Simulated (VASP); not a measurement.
# AlIn3N2 (P4mm) in VASP: single point with PBE

Aim: the single point of AlIn3N2 with PBE.

All numbers are computed with VASP 6.6.1; they aren't measurements. Logs are shortened: lines on timing, memory, paths and dates and some standing lists are left out, and cuts for length are marked.

## (1) The cell of the first run

It takes space group P4mm (No. 99, tetragonal). Conventional cell: a = 4.325 Å, b = 4.325 Å, c = 6.489 Å, α = 90.00°, β = 90.00°, γ = 90.00°. Within 2.5 Å of Al (site symmetry 4mm) lie 1 N at 1.87 Å. In (site symmetry 2mm) has 4 N at 2.25 to 2.38 Å and 4 In at 3.06 Å within 3.1 Å. In (site symmetry 4mm) has 1 N at 2.32 Å and 4 Al at 3.14 Å within 3.2 Å. N (site symmetry 4mm) has 1 Al at 1.87 Å and 4 In at 2.38 Å within 2.5 Å. N (site symmetry 4mm) has 5 In at 2.25 to 2.32 Å within 3.0 Å.

The cell was generated, and may not be a known phase.

## (2) Single point, PBE

Contents of INCAR:

```
SYSTEM = AlIn3N2
PREC     = Accurate       ! precision mode
ENCUT    = 600            ! plane-wave cutoff, eV
EDIFF    = 1E-6           ! SCF threshold, eV
ISMEAR   = 0              ! smearing method
SIGMA    = 0.15           ! smearing width, eV
LREAL    = .FALSE.        ! projectors in reciprocal space
LASPH    = .TRUE.         ! aspherical terms in the spheres
NELM     = 120            ! most SCF steps
ALGO     = Normal         ! electronic algorithm
ISIF     = 2              ! what is computed and relaxed
LWAVE    = .FALSE.        ! write WAVECAR
LCHARG   = .FALSE.        ! write CHGCAR
GGA      = PE             ! functional
NBANDS   = 35             ! bands
GGA_COMPAT= .FALSE.
```

Contents of KPOINTS:

```
regular mesh
0
G
  3 3 2
  0 0 0
```

Contents of POSCAR:

```
AlIn3N2
1.0
    4.3246220179      0.0000000000      0.0000000000
    0.0000000000      4.3246220179      0.0000000000
    0.0000000000      0.0000000000      6.4892888581
Al In N
1 3 2
Direct
    0.0000000000      0.0000000000      0.6402817743
    0.0000000000      0.5000000000      1.0807208779
    0.5000000000      0.0000000000      1.0807208779
    0.5000000000      0.5000000000      0.5336929678
    0.0000000000      0.0000000000     -0.0720613755
    0.5000000000      0.5000000000      0.1767147376
```

Potentials or basis: VASP PAW PBE potentials, release 64 (Al, In_d, N).

Launch:

```
$ cat potpaw_PBE.64/Al/POTCAR potpaw_PBE.64/In_d/POTCAR potpaw_PBE.64/N/POTCAR > POTCAR
$ mpirun -np 1 vasp_std > vasp.out
```

OUTCAR:

```text
SYSTEM = AlIn3N2
   PREC = Accurate
   ENCUT = 600
   EDIFF = 1E-6
   ISMEAR = 0
   LREAL = .FALSE.
   LASPH = .TRUE.
   NELM = 120
   ISIF = 2
   GGA = PE

 ion  position               nearest neighbor table
   1  0.000  0.000  0.640-   5 1.87   4 3.14   4 3.14   4 3.14   4 3.14   2 3.58   3 3.58   3 3.58
                             2 3.58
   2  0.000  0.500  0.081-   6 2.25   6 2.25   5 2.38   5 2.38   3 3.06   3 3.06   3 3.06   3 3.06
                             1 3.58   1 3.58   4 3.65   4 3.65
   3  0.500  0.000  0.081-   6 2.25   6 2.25   5 2.38   5 2.38   2 3.06   2 3.06   2 3.06   2 3.06
                             1 3.58   1 3.58   4 3.65   4 3.65
   4  0.500  0.500  0.534-   6 2.32   1 3.14   1 3.14   1 3.14   1 3.14   3 3.65   2 3.65   2 3.65
                             3 3.65
   5  0.000  0.000  0.928-   1 1.87   2 2.38   3 2.38   2 2.38   3 2.38
   6  0.500  0.500  0.177-   2 2.25   3 2.25   3 2.25   2 2.25   4 2.32

  LATTYP: Found a simple tetragonal cell.
 ALAT       =     4.3246220179
 C/A-ratio  =     1.5005447485

  Lattice vectors:

 A1 = (   4.3246220179,   0.0000000000,   0.0000000000)
 A2 = (   0.0000000000,   4.3246220179,   0.0000000000)
 A3 = (   0.0000000000,   0.0000000000,   6.4892888581)

Analysis of symmetry for initial positions (statically):
=====================================================================
 Subroutine PRICEL returns:
 Original cell was already a primitive cell.

 Routine SETGRP: Setting up the symmetry group for a
 simple tetragonal supercell.

 Subroutine GETGRP returns: Found  8 space group operations
 (whereof  8 operations were pure point group operations)
 out of a pool of 16 trial point group operations.

The static configuration has the point symmetry C_4v.

Analysis of symmetry for dynamics (positions and initial velocities):
=====================================================================
 Subroutine PRICEL returns:
 Original cell was already a primitive cell.

 Routine SETGRP: Setting up the symmetry group for a
 simple tetragonal supercell.

 Subroutine GETGRP returns: Found  8 space group operations
 (whereof  8 operations were pure point group operations)
 out of a pool of 16 trial point group operations.

The dynamic configuration has the point symmetry C_4v.

 Subroutine INISYM returns: Found  8 space group operations
 (whereof  8 operations are pure point group operations),
 and found     1 'primitive' translations

----------------------------------------------------------------------------------------

                                     Primitive cell

  volume of cell :     121.3650

  direct lattice vectors                    reciprocal lattice vectors
     4.324622018  0.000000000  0.000000000     0.231234081  0.000000000  0.000000000
     0.000000000  4.324622018  0.000000000     0.000000000  0.231234081  0.000000000
     0.000000000  0.000000000  6.489288858     0.000000000  0.000000000  0.154100090

  length of vectors
     4.324622018  4.324622018  6.489288858     0.231234081  0.231234081  0.154100090

  position of ions in fractional coordinates (direct lattice)
     0.000000000  0.000000000  0.640281774
     0.000000000  0.500000000  0.080720878
     0.500000000  0.000000000  0.080720878
     0.500000000  0.500000000  0.533692968
     0.000000000  0.000000000  0.927938625
     0.500000000  0.500000000  0.176714738

  ion indices of the primitive-cell ions
   primitive index   ion index
                 1           1
                 2           2
                 3           3
                 4           4
                 5           5
                 6           6

----------------------------------------------------------------------------------------

 KPOINTS: regular mesh

Automatic generation of k-mesh.
 Grid dimensions read from file:
 generate k-points for:    3    3    2

 Generating k-lattice:

  Cartesian coordinates                     Fractional coordinates (reciprocal lattice)
     0.077078027  0.000000000  0.000000000     0.333333333  0.000000000  0.000000000
     0.000000000  0.077078027  0.000000000     0.000000000  0.333333333  0.000000000
     0.000000000  0.000000000  0.077050045     0.000000000  0.000000000  0.500000000

  Length of vectors
     0.077078027  0.077078027  0.077050045

  Shift w.r.t. Gamma in fractional coordinates (k-lattice)
     0.000000000  0.000000000  0.000000000

 Subroutine IBZKPT returns following result:
 ===========================================

 Found      6 irreducible k-points:

 Following reciprocal coordinates:
            Coordinates               Weight
  0.000000  0.000000  0.000000      1.000000
  0.333333  0.000000  0.000000      4.000000
  0.333333  0.333333  0.000000      4.000000
  0.000000  0.000000  0.500000      1.000000
  0.333333  0.000000  0.500000      4.000000
  0.333333  0.333333  0.500000      4.000000
   k-points           NKPTS =      6   k-points in BZ     NKDIM =      6   number of bands    NBANDS=     35
   number of dos      NEDOS =    301   number of ions     NIONS =      6
   total plane-waves  NPLWV =  69984
   dimension x,y,z NGX =    36 NGY =   36 NGZ =   54
   dimension x,y,z NGXF=    72 NGYF=   72 NGZF=  108
   ions per type =               1   3   2
   NGX,Y,Z   is equivalent  to a cutoff of  13.84, 13.84, 13.83 a.u.
   NGXF,Y,Z  is equivalent  to a cutoff of  27.68, 27.68, 27.67 a.u.
 SYSTEM =  AlIn3N2
   PREC   = accura    normal or accurate (medium, high low for compatibility)
   ISTART =      0    job   : 0-new  1-cont  2-samecut
   ICHARG =      2    charge: 1-file 2-atom 10-const
   ISPIN  =      1    spin polarized calculation?
   LNONCOLLINEAR =      F non collinear calculations
   LSORBIT =      F    spin-orbit coupling
   LASPH  =      T    aspherical Exc in radial PAW
   ENCUT  =  600.0 eV  44.10 Ry    6.64 a.u.   8.64  8.64 12.96*2*pi/ulx,y,z
   NELM   =    120;   NELMIN=  2; NELMDL= -5     # of ELM steps
   EDIFF  = 0.1E-05   stopping-criterion for ELM
   LREAL  =      F    real-space projection
   EDIFFG = 0.1E-04   stopping-criterion for IOM
   NSW    =      0    number of steps for IOM
   IBRION =     -1    ionic relax: 0-MD 1-quasi-New 2-CG
   NFREE  =      0    steps in history (QN), initial steepest desc. (CG)
   ISIF   =      2    stress and relaxation
   ISYM   =      2    0-nonsym 1-usesym 2-fastsym
   POTIM  = 0.5000    time-step for ionic-motion
   TEBEG  =    0.0;   TEEND  =   0.0 temperature during run
   PSTRESS=    0.0 pullay stress
   NELECT =      52.0000    total number of electrons
   NUPDOWN=      -1.0000    fix difference up-down
   EMIN   =  10.00;   EMAX   =-10.00  energy-range for DOS
   EFERMI =   0.00;   METHOD = LEGACY
   ISMEAR =     0;   SIGMA  =   0.15  broadening in eV -4-tet -1-fermi 0-gaus
   EFERMI_NEDOS =   21; number of points for ismear=-14 and -15
   IALGO  =     38    algorithm
   IMIX   =      4    mixing-type and parameters
     AMIX     =   0.40;   BMIX     =  1.00
     AMIX_MAG =   1.60;   BMIX_MAG =  1.00
  volume/ion in A,a.u.               =      20.23       136.50
  Fermi-wavevector in a.u.,A,eV,Ry     =   1.234179  2.332260 20.724363  1.523198
  Thomas-Fermi vector in A             =   2.368879
   LORBIT       =      0    0 simple, 1 ext, 2 COOP (PROOUT), +10 PAW based schemes
   GGA     = PE    functional components
   LHFCALC =     F    Hartree Fock is set to
   AEXX    =    0.0000 exact exchange contribution
   IVDW    =     0    specifies the selected vdW correction
   LEPSILON=     F    determine dielectric tensor
   LRPA    =     F    only Hartree local field effects (RPA)
 non-spin polarized calculation
 Gauss-broadening in eV      SIGMA  =   0.15
  energy-cutoff  :      600.00
  volume of cell :      121.36
 maximum number of plane-waves:      4082
 NGX is ok and might be reduce to    36

 number of electron      51.9999992 magnetization

 Free energy of the ion-electron system (eV)
  ---------------------------------------------------
  ext. energy  EPLUGINS =         0.00000000
  ---------------------------------------------------
  free energy    TOTEN  =       -25.99617280 eV

  energy without entropy =      -25.99190440  energy(sigma->0) =      -25.99403860

 E-fermi :   6.5735     XC(G=0):  -9.8236

 val. band max:        6.3557932785   @ k =   0.3333   0.0000   0.0000
 cond. band min:       6.7196415646   @ k =   0.0000   0.0000   0.0000
 fundamental gap:      0.3638482862
 Fermi energy:         6.5734795491

 k-point     1 :       0.0000    0.0000    0.0000
  band No.  band energies     occupation
      1     -10.4041      2.00000
      2      -9.5225      2.00000
      3      -8.9408      2.00000
      4      -8.6744      2.00000
      5      -8.6744      2.00000
      6      -8.4212      2.00000
[... 27 lines left out ...]
     34      12.0531      0.00000
     35      12.0531      0.00000

 k-point     2 :       0.3333    0.0000    0.0000
  band No.  band energies     occupation
      1     -10.0770      2.00000
      2      -9.3870      2.00000
      3      -8.7526      2.00000
      4      -8.6508      2.00000
      5      -8.6045      2.00000
      6      -8.5163      2.00000
[... 27 lines left out ...]
     34      11.6817      0.00000
     35      12.4598      0.00000

 k-point     3 :       0.3333    0.3333    0.0000
  band No.  band energies     occupation
      1      -9.7530      2.00000
      2      -9.3271      2.00000
      3      -8.8465      2.00000
      4      -8.6999      2.00000
      5      -8.6359      2.00000
      6      -8.5117      2.00000
[... 27 lines left out ...]
     34      12.5785      0.00000
     35      12.8285      0.00000

 k-point     4 :       0.0000    0.0000    0.5000
  band No.  band energies     occupation
      1     -10.3983      2.00000
      2      -9.5192      2.00000
      3      -8.9407      2.00000
      4      -8.6705      2.00000
      5      -8.6705      2.00000
      6      -8.4202      2.00000
[... 27 lines left out ...]
     34      12.3585      0.00000
     35      13.8718      0.00000

 k-point     5 :       0.3333    0.0000    0.5000
  band No.  band energies     occupation
      1     -10.0715      2.00000
      2      -9.3851      2.00000
      3      -8.7525      2.00000
      4      -8.6503      2.00000
      5      -8.6018      2.00000
      6      -8.5200      2.00000
[... 27 lines left out ...]
     34      11.6613      0.00000
     35      12.6397      0.00000

 k-point     6 :       0.3333    0.3333    0.5000
  band No.  band energies     occupation
      1      -9.7503      2.00000
      2      -9.3284      2.00000
      3      -8.8474      2.00000
      4      -8.6994      2.00000
      5      -8.6391      2.00000
      6      -8.5112      2.00000
[... 27 lines left out ...]
     34      11.8889      0.00000
     35      12.2783      0.00000

------------------------ aborting loop because EDIFF is reached ----------------------------------------

  FORCE on cell =-STRESS in cart. coord.  units (eV):
  Direction    XX          YY          ZZ          XY          YZ          ZX
  --------------------------------------------------------------------------------------
  -------------------------------------------------------------------------------------
  Total       -0.0366251     -0.0366251      0.0251274      0.0000000      0.0000000      0.0000000
  in kB       -0.4835000     -0.4835000      0.3317142      0.0000000      0.0000000      0.0000000
  external PRESSURE =      -0.2117620 kB  Pullay stress =       0.0000000 kB

 VOLUME and BASIS-vectors are now :
 -----------------------------------------------------------------------------
  energy-cutoff  :      600.00
  volume of cell :      121.36
      direct lattice vectors                 reciprocal lattice vectors
     4.324622018  0.000000000  0.000000000     0.231234081  0.000000000  0.000000000
     0.000000000  4.324622018  0.000000000     0.000000000  0.231234081  0.000000000
     0.000000000  0.000000000  6.489288858     0.000000000  0.000000000  0.154100090

 POSITION                                       TOTAL-FORCE (eV/Angst)
 -----------------------------------------------------------------------------------
      0.00000      0.00000      4.15497         0.000000      0.000000     -0.008821
      0.00000      2.16231      0.52382         0.000000      0.000000      0.008560
      2.16231      0.00000      0.52382         0.000000      0.000000      0.008560
      2.16231      2.16231      3.46329         0.000000     -0.000000      0.029011
      0.00000      0.00000      6.02166         0.000000      0.000000     -0.024867
      2.16231      2.16231      1.14675        -0.000000      0.000000     -0.012443
 -----------------------------------------------------------------------------------
    total drift:                                0.000000      0.000000      0.000425

  FREE ENERGIE OF THE ION-ELECTRON SYSTEM (eV)
  ---------------------------------------------------
  free  energy   TOTEN  =       -25.9961728041 eV

  energy  without entropy=      -25.9919044028  energy(sigma->0) =      -25.99403860
```

Wall time 29 s (1 thread of Intel Xeon 8481C, shared host); peak memory 0.25 GiB.

Results:

```yaml
Free_energy: -25.9962 eV
Pressure: 0.0 GPa
Largest_force: 0.029 eV/Å
Band_gap_on_the_k_mesh: 0.36 eV (least direct gap 0.65 eV)
```

Forces on the atoms (eV/Å):
```
Al   0.000  0.000 -0.009
In   0.000  0.000  0.009
In   0.000  0.000  0.009
In   0.000  0.000  0.029
N    0.000  0.000 -0.025
N    0.000  0.000 -0.012
```

Caveat: the k points lie up to 0.48 Å⁻¹ apart; spin-orbit coupling is left out, which moves the levels of the heavy elements. A k mesh can miss the band edges.
